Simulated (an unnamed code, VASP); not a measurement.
## TaN: VASP beside the unnamed code

```
Ta N
1.0
     2.91555    0.00000    0.00000
    -1.45778    2.52494    0.00000
     0.00000    0.00000    7.01803
Ta N
2 2
Direct
  0.33333 0.66667 0.03049
  0.66667 0.33333 0.53049
  0.33333 0.66667 0.35451
  0.66667 0.33333 0.85451
```

Change from the starting cell: strain +e along x and -e along y +0.0000, strain +e along z and -e/2 along x and y +0.1500.

Alike in both runs: task single point; functional PBE; k mesh 15 × 15 × 8; occupations gaussian, width 0.15 eV; no spin polarisation.

|  | VASP | unnamed code |
| --- | --- | --- |
| version | VASP 6.6.1 | unnamed code |
| potentials or method | VASP PAW PBE potentials, release 64 (Ta_pv, N) | scalar-relativistic, plane waves, PAW |
| plane-wave cutoff (eV) | 520 | 520 |
| valence electrons in the cell | 32 | 36 |

|  | VASP | unnamed code | unnamed code less VASP |
| --- | --- | --- | --- |
| gap on the k mesh at the Fermi level (eV) | 0.11 | 0.12 | +0.005 |
| least direct gap on the mesh (eV) | 0.53 | 0.53 | -0.001 |
| pressure (GPa) | 3.1 | 2.5 | -0.61 |
| traceless stress, the component that is largest in VASP (GPa) | -45.30 | -45.40 | -0.097 |
| rms of the force components (eV/Å) | 1.065 | 1.036 | -0.0286 |

Atom by atom the forces differ by 0.029 eV/Å (rms over components). The functional is the same, so the differences come from potentials, cutoffs and numerics. VASP's potentials hold 32 valence electrons a cell and the unnamed code's 36, so a difference there can come from the potentials and not from the codes.

Neither program's run includes spin-orbit coupling.

Cost of the runs:

|  | VASP | unnamed code |
| --- | --- | --- |
| wall time | not given | 16 s |
| run on | 1 core | 2 threads |
| processor | Intel Xeon 6975P-C (Granite Rapids) | Arm Neoverse N1 |
| launch command | `mpirun -np 1 vasp_std > vasp.out` | `dft run input.yaml --threads 2 --pin off --max-ram 4096MiB --backend cpu --events-out ev --progress --plain --runs-dir out` |

Each time is that of a single run on a host shared with other jobs, which can slow it. A run may also have computed things that aren't shown. The unnamed code was a development build. These times show the scale of the cost.
